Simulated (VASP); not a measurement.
Wanted: the native input for a VASP 6.6.1 run.

* Task: single point
* Functional: PBEsol
* Potentials or basis: VASP PAW PBE potentials, release 64 (Co_sv)
* Cutoff: 600 eV
* k mesh: 26 × 26 × 26
* Occupations: fermi-dirac, width 0.1 eV
* Spin: no spin polarisation
* Dipole correction: no
* Second run: valence_matched
* Further INCAR settings: ALGO = Normal; EDIFF = 1e-06; NBANDS = 14

The structure of Co lies in POSCAR:

```
Co
1.0
   -1.3448024107      1.3448024107      1.3448024107
    1.3448024107     -1.3448024107      1.3448024107
    1.3448024107      1.3448024107     -1.3448024107
Co
1
Direct
    0.0000000000      0.0000000000      0.0000000000
```

This cell differs from its parent crystal: volume scaled by 0.96.

These files were run (other wordings do the same):

INCAR

```
ALGO = Normal
EDIFF = 1E-6
ENCUT = 600
GGA = PS
GGA_COMPAT = F
ISIF = 2
ISMEAR = -1
LASPH = T
LCHARG = F
LREAL = F
LWAVE = F
NBANDS = 14
NELM = 120
PREC = Accurate
SIGMA = 0.1
```

KPOINTS

```
k-points
0
Gamma
  26 26 26
```

Potentials or basis: VASP PAW PBE potentials, release 64 (Co_sv).

Run with:

```bash
$ cat potpaw_PBE.64/Co_sv/POTCAR > POTCAR
$ mpirun -np 1 vasp_std > vasp.out
```

It gave:

| Item | Value |
| --- | --- |
| Pressure | 8.0 GPa |

Caveat: the PAW data sets were made with another functional, which shifts forces and pressure a little; the run has no spin polarisation.

Run time: 66 s on 1 thread of Intel(R) Xeon(R) Platinum 8488C (Sapphire Rapids) (shared host), peak memory 0.19 GiB.
